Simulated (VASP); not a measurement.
# SiO2 (C2/c) in VASP: single point with LDA

Aim: the single point of SiO2 with LDA.

Program: VASP 6.6.1. These are calculated values, not measurements. Logs are shortened: lines on timing, memory, paths and dates and some standing lists are left out, and cuts for length are marked.

## Step 1: The cell of the first run

Symmetry: C2/c, No. 15, monoclinic system. The conventional cell has a = 10.715 Å, b = 8.785 Å, c = 5.242 Å, α = 90.00°, β = 118.51°, γ = 90.00°. Within 2.1 Å of Si (site symmetry 1) lie 4 O at 1.58 to 1.61 Å. O (site symmetry 2) has 2 Si at 1.60 Å within 2.1 Å. O (site symmetry 1) has 2 Si at 1.60 to 1.61 Å within 2.1 Å. O (site symmetry -1) has 2 Si at 1.58 Å within 2.1 Å.

## Step 2: Single point, LDA (biaxial strain in the a-b plane: -1.0 %)

Input file INCAR:

```
SYSTEM = SiO2
PREC = Accurate
ENCUT = 520
EDIFF = 1E-6
ISMEAR = 0
SIGMA = 0.02
LREAL = .False.
LASPH = .True.
NELM = 80
ALGO = Normal
ISIF = 2
LWAVE = .False.
LCHARG = .True.
LELF = .True.
LVHAR = .True.
NBANDS = 44
```

Input file KPOINTS:

```
regular mesh
0
Gamma
  6 6 6
  0 0 0
```

Input file POSCAR:

```
SiO2
1.0
   -2.5889128040      4.6904934118      4.3923258350
    2.5889128040     -4.6904934118      4.3923258350
    2.6530542847      4.7258962333     -4.3923258350
Si O
4 8
Direct
    0.9275554424      0.8441015210      0.0834539215
    0.7393524005      0.1558984790      0.5834539215
    0.0724445576      0.1558984790      0.9165460785
    0.2606475995      0.8441015210      0.4165460785
    0.1278353228      0.8778353228      0.2500000000
    0.8721646772      0.1221646772      0.7500000000
    0.7902925021      0.5000000000      0.7902925021
    0.2097074979      0.0000000000      0.7097074979
    0.2097074979      0.5000000000      0.2097074979
    0.7902925021      0.0000000000      0.2902925021
    0.0000000000      0.0000000000      0.0000000000
    0.5000000000      0.0000000000      0.5000000000
```

Potentials or basis: VASP PAW LDA potentials, release 64 (Si, O).

Command:

```bash
> cat potpaw_LDA.64/Si/POTCAR potpaw_LDA.64/O/POTCAR > POTCAR
> mpirun -np 1 vasp_std > vasp.out
```

OUTCAR:

```text
SYSTEM = SiO2
   PREC = Accurate
   ENCUT = 520
   EDIFF = 1E-6
   ISMEAR = 0
   LREAL = .False.
   LASPH = .True.
   NELM = 80
   ISIF = 2

 ion  position               nearest neighbor table
   1  0.928  0.844  0.083-  11 1.58   5 1.60  10 1.60   7 1.61   2 3.10   2 3.10   4 3.14
   2  0.739  0.156  0.583-  12 1.58   6 1.60   7 1.60  10 1.61   1 3.10   1 3.10   3 3.14
   3  0.072  0.156  0.917-  11 1.58   6 1.60   8 1.60   9 1.61   4 3.10   4 3.10   2 3.14
   4  0.261  0.844  0.417-  12 1.58   5 1.60   9 1.60   8 1.61   3 3.10   3 3.10   1 3.14
   5  0.128  0.878  0.250-   4 1.60   1 1.60
   6  0.872  0.122  0.750-   2 1.60   3 1.60
   7  0.790  0.500  0.790-   2 1.60   1 1.61
   8  0.210  0.000  0.710-   3 1.60   4 1.61
   9  0.210  0.500  0.210-   4 1.60   3 1.61
  10  0.790  0.000  0.290-   1 1.60   2 1.61
  11  0.000  0.000  0.000-   1 1.58   3 1.58
  12  0.500  0.000  0.500-   2 1.58   4 1.58

  LATTYP: Found a base centered monoclinic cell.
 ALAT       =    10.7150731127
 B/A-ratio  =     0.8198405720
 C/A-ratio  =     0.4892254661
 COS(beta)  =    -0.4773044737

  Lattice vectors:

 A1 = (  -2.5889128040,   4.6904934118,  -4.3923258350)
 A2 = (  -2.5889128040,   4.6904934118,   4.3923258350)
 A3 = (   5.2419670887,   0.0354028215,   0.0000000000)

Analysis of symmetry for initial positions (statically):
=====================================================================
 Subroutine PRICEL returns:
 Original cell was already a primitive cell.

 Routine SETGRP: Setting up the symmetry group for a
 base centered monoclinic supercell.

 Subroutine GETGRP returns: Found  4 space group operations
 (whereof  2 operations were pure point group operations)
 out of a pool of  4 trial point group operations.

The static configuration has the point symmetry S_2 .
 The point group associated with its full space group is C_2h.

Analysis of symmetry for dynamics (positions and initial velocities):
=====================================================================
 Subroutine PRICEL returns:
 Original cell was already a primitive cell.

 Routine SETGRP: Setting up the symmetry group for a
 base centered monoclinic supercell.

 Subroutine GETGRP returns: Found  4 space group operations
 (whereof  2 operations were pure point group operations)
 out of a pool of  4 trial point group operations.

The dynamic configuration has the point symmetry S_2 .
 The point group associated with its full space group is C_2h.

 Subroutine INISYM returns: Found  4 space group operations
 (whereof  2 operations are pure point group operations),
 and found     1 'primitive' translations

----------------------------------------------------------------------------------------

                                     Primitive cell

  volume of cell :     216.7970

  direct lattice vectors                    reciprocal lattice vectors
    -2.588912804  4.690493412  4.392325835    -0.000717264  0.106202700  0.113834906
     2.588912804 -4.690493412  4.392325835     0.190776857 -0.001299512  0.113834906
     2.653054285  4.725896233 -4.392325835     0.190059593  0.104903188  0.000000000

  length of vectors
     6.927894644  6.927894644  6.976053217     0.155685304  0.222161842  0.217088295

  position of ions in fractional coordinates (direct lattice)
     0.927555442  0.844101521  0.083453922
     0.739352401  0.155898479  0.583453922
     0.072444558  0.155898479  0.916546078
     0.260647599  0.844101521  0.416546078
     0.127835323  0.877835323  0.250000000
     0.872164677  0.122164677  0.750000000
     0.790292502  0.500000000  0.790292502
     0.209707498  1.000000000  0.709707498
     0.209707498  0.500000000  0.209707498
     0.790292502  1.000000000  0.290292502
     0.000000000  0.000000000  0.000000000
     0.500000000  1.000000000  0.500000000

  ion indices of the primitive-cell ions
   primitive index   ion index
                 1           1
                 2           2
                 3           3
                 4           4
                 5           5
                 6           6
                 7           7
                 8           8
                 9           9
                10          10
                11          11
                12          12

----------------------------------------------------------------------------------------

 KPOINTS: regular mesh

Automatic generation of k-mesh.
 Grid dimensions read from file:
 generate k-points for:    6    6    6

 Generating k-lattice:

  Cartesian coordinates                     Fractional coordinates (reciprocal lattice)
    -0.000119544  0.017700450  0.018972484     0.166666667  0.000000000  0.000000000
     0.031796143 -0.000216585  0.018972484     0.000000000  0.166666667  0.000000000
     0.031676599  0.017483865  0.000000000    -0.000000000  0.000000000  0.166666667

  Length of vectors
     0.025947551  0.037026974  0.036181382

  Shift w.r.t. Gamma in fractional coordinates (k-lattice)
     0.000000000  0.000000000  0.000000000

 Subroutine IBZKPT returns following result:
 ===========================================

 Found     68 irreducible k-points:

 Following reciprocal coordinates:
            Coordinates               Weight
  0.000000  0.000000  0.000000      1.000000
  0.166667 -0.000000  0.000000      4.000000
  0.333333  0.000000  0.000000      4.000000
  0.500000  0.000000  0.000000      2.000000
  0.000000  0.166667  0.000000      4.000000
  0.166667  0.166667 -0.000000      4.000000
[... 16 lines left out ...]
  0.333333 -0.000000  0.166667      4.000000
  0.500000  0.000000  0.166667      4.000000
 [... further k-points ...]
   k-points           NKPTS =     68   k-points in BZ     NKDIM =     68   number of bands    NBANDS=     44
   number of dos      NEDOS =    301   number of ions     NIONS =     12
   total plane-waves  NPLWV = 157464
   dimension x,y,z NGX =    54 NGY =   54 NGZ =   54
   dimension x,y,z NGXF=   108 NGYF=  108 NGZF=  108
   ions per type =               4   8
   NGX,Y,Z   is equivalent  to a cutoff of  12.96, 12.96, 12.87 a.u.
   NGXF,Y,Z  is equivalent  to a cutoff of  25.92, 25.92, 25.74 a.u.
 SYSTEM =  SiO2
   PREC   = accura    normal or accurate (medium, high low for compatibility)
   ISTART =      0    job   : 0-new  1-cont  2-samecut
   ICHARG =      2    charge: 1-file 2-atom 10-const
   ISPIN  =      1    spin polarized calculation?
   LNONCOLLINEAR =      F non collinear calculations
   LSORBIT =      F    spin-orbit coupling
   LASPH  =      T    aspherical Exc in radial PAW
   ENCUT  =  520.0 eV  38.22 Ry    6.18 a.u.  12.88 12.88 12.97*2*pi/ulx,y,z
   NELM   =     80;   NELMIN=  2; NELMDL= -5     # of ELM steps
   EDIFF  = 0.1E-05   stopping-criterion for ELM
   LREAL  =      F    real-space projection
   EDIFFG = 0.1E-04   stopping-criterion for IOM
   NSW    =      0    number of steps for IOM
   IBRION =     -1    ionic relax: 0-MD 1-quasi-New 2-CG
   NFREE  =      0    steps in history (QN), initial steepest desc. (CG)
   ISIF   =      2    stress and relaxation
   ISYM   =      2    0-nonsym 1-usesym 2-fastsym
   POTIM  = 0.5000    time-step for ionic-motion
   TEBEG  =    0.0;   TEEND  =   0.0 temperature during run
   PSTRESS=    0.0 pullay stress
   NELECT =      64.0000    total number of electrons
   NUPDOWN=      -1.0000    fix difference up-down
   EMIN   =  10.00;   EMAX   =-10.00  energy-range for DOS
   EFERMI =   0.00;   METHOD = LEGACY
   ISMEAR =     0;   SIGMA  =   0.02  broadening in eV -4-tet -1-fermi 0-gaus
   EFERMI_NEDOS =   21; number of points for ismear=-14 and -15
   IALGO  =     38    algorithm
   IMIX   =      4    mixing-type and parameters
     AMIX     =   0.40;   BMIX     =  1.00
     AMIX_MAG =   1.60;   BMIX_MAG =  1.00
  volume/ion in A,a.u.               =      18.07       121.92
  Fermi-wavevector in a.u.,A,eV,Ry     =   1.090060  2.059915 16.166861  1.188231
  Thomas-Fermi vector in A             =   2.226276
   LORBIT       =      0    0 simple, 1 ext, 2 COOP (PROOUT), +10 PAW based schemes
   GGA     = CA    functional components
   LHFCALC =     F    Hartree Fock is set to
   AEXX    =    0.0000 exact exchange contribution
   IVDW    =     0    specifies the selected vdW correction
   LEPSILON=     F    determine dielectric tensor
   LRPA    =     F    only Hartree local field effects (RPA)
 non-spin polarized calculation
 Gauss-broadening in eV      SIGMA  =   0.02
  energy-cutoff  :      520.00
  volume of cell :      216.80
 maximum number of plane-waves:      5861
 NGX is ok and might be reduce to    54
   NGX = 25   NGY = 25   NGZ = 25

 number of electron      64.0000004 magnetization

 Free energy of the ion-electron system (eV)
  ---------------------------------------------------
  ext. energy  EPLUGINS =         0.00000000
  ---------------------------------------------------
  free energy    TOTEN  =      -103.56411671 eV

  energy without entropy =     -103.56411671  energy(sigma->0) =     -103.56411671

 E-fermi :  -1.4001     XC(G=0):  -7.5057

 val. band max:       -1.5771771280   @ k =   0.0000   0.0000   0.0000
 cond. band min:       3.8726273323   @ k =   0.0000   0.0000   0.0000
 fundamental gap:      5.4498044602
 Fermi energy:        -1.4001263851

 k-point     1 :       0.0000    0.0000    0.0000
  band No.  band energies     occupation
      1     -20.9959      2.00000
      2     -19.9677      2.00000
      3     -19.5737      2.00000
      4     -19.4951      2.00000
      5     -18.9142      2.00000
      6     -18.7830      2.00000
[... 36 lines left out ...]
     43       8.7398      0.00000
     44       9.1513      0.00000
[... 1040 lines left out ...]
      4     -19.2319      2.00000
      5     -18.8533      2.00000
      6     -18.8066      2.00000
[... 36 lines left out ...]
     43       8.9628      0.00000
     44       9.1771      0.00000

 [... further k-points ...]

------------------------ aborting loop because EDIFF is reached ----------------------------------------

  FORCE on cell =-STRESS in cart. coord.  units (eV):
  Direction    XX          YY          ZZ          XY          YZ          ZX
  --------------------------------------------------------------------------------------
  -------------------------------------------------------------------------------------
  Total        1.4004817      4.1873175      4.3883494     -0.8303784      0.0000000      0.0000000
  in kB       10.3498663     30.9451931     32.4308624     -6.1366780      0.0000000      0.0000000
  external PRESSURE =      24.5753073 kB  Pullay stress =       0.0000000 kB

 VOLUME and BASIS-vectors are now :
 -----------------------------------------------------------------------------
  energy-cutoff  :      520.00
  volume of cell :      216.80
      direct lattice vectors                 reciprocal lattice vectors
    -2.588912804  4.690493412  4.392325835    -0.000717264  0.106202700  0.113834906
     2.588912804 -4.690493412  4.392325835     0.190776857 -0.001299512  0.113834906
     2.653054285  4.725896233 -4.392325835     0.190059593  0.104903188  0.000000000

 POSITION                                       TOTAL-FORCE (eV/Angst)
 -----------------------------------------------------------------------------------
      0.00535      0.78583      7.41514        -0.166428     -0.087008     -0.342772
      0.03742      5.49403      1.36951        -0.166428     -0.087008      0.342772
      2.64770      3.94006     -3.02281         0.166428      0.087008      0.342772
      2.61563     -0.76813      3.02281         0.166428      0.087008     -0.342772
      2.60495     -2.33640      3.31915         0.000000     -0.000000      0.116368
      0.04811      7.06229      1.07317         0.000000      0.000000     -0.116368
      1.34515      5.09646      2.19616         0.228958     -0.076153      0.151361
      1.33998      4.33764     -2.19616        -0.228958      0.076153      0.151361
      1.30791     -0.37056      2.19616        -0.228958      0.076153     -0.151361
     -1.27584      5.07875      2.19616         0.228958     -0.076153     -0.151361
      0.00000      0.00000      0.00000         0.000000     -0.000000      0.000000
      0.03207      4.70819      0.00000         0.000000     -0.000000      0.000000
 -----------------------------------------------------------------------------------
    total drift:                               -0.000002      0.000001      0.000001

  FREE ENERGIE OF THE ION-ELECTRON SYSTEM (eV)
  ---------------------------------------------------
  free  energy   TOTEN  =      -103.5641167084 eV

  energy  without entropy=     -103.5641167084  energy(sigma->0) =     -103.56411671
```

Run time: 8.9 min. Hardware: 1 thread of Intel Xeon 6975P-C (Granite Rapids), shared host; peak memory 0.6 GiB.

Results:

```yaml
Free_energy: -103.5641 eV
Pressure: 2.5 GPa
Largest_force: 0.391 eV/Å
Band_gap_on_the_k_mesh: 5.45 eV
```

Forces in eV/Å, atoms in the order of the input:
```
Si  -0.166 -0.087 -0.343
Si  -0.166 -0.087  0.343
Si   0.166  0.087  0.343
Si   0.166  0.087 -0.343
O    0.000  0.000  0.116
O    0.000  0.000 -0.116
O    0.229 -0.076  0.151
O   -0.229  0.076  0.151
O   -0.229  0.076 -0.151
O    0.229 -0.076 -0.151
O    0.000  0.000  0.000
O    0.000  0.000  0.000
```

Stress tensor (GPa, compression positive):
```
 1.03 -0.61  0.00
-0.61  3.09  0.00
 0.00  0.00  3.24
```

Levels at points of the mesh, in eV from the valence-band top:
| k point | band 29 | band 30 | band 31 | band 32 | band 33 | band 34 | band 35 | band 36 |
| --- | --- | --- | --- | --- | --- | --- | --- | --- |
| (0.00, 0.00, 0.00) | -1.09 | -0.77 | -0.45 | 0.00 | 5.45 | 8.36 | 8.87 | 8.89 |
| (0.50, 0.00, 0.00) | -0.59 | -0.58 | -0.33 | -0.16 | 6.44 | 6.93 | 8.56 | 9.08 |
| (0.00, 0.50, 0.00) | -0.91 | -0.86 | -0.79 | -0.23 | 7.71 | 7.74 | 8.36 | 8.60 |
| (0.50, 0.50, 0.00) | -1.00 | -1.00 | -0.43 | -0.43 | 7.65 | 7.65 | 8.92 | 8.92 |
| (0.00, 0.00, 0.50) | -1.00 | -1.00 | -0.44 | -0.44 | 7.63 | 7.63 | 8.94 | 8.94 |
| (0.50, 0.50, 0.50) | -0.62 | -0.27 | -0.24 | -0.02 | 7.37 | 7.54 | 7.76 | 7.85 |

Caveat: the cell differs from its parent crystal (biaxial strain in the a-b plane: -1.0 %). A k mesh can miss the band edges.
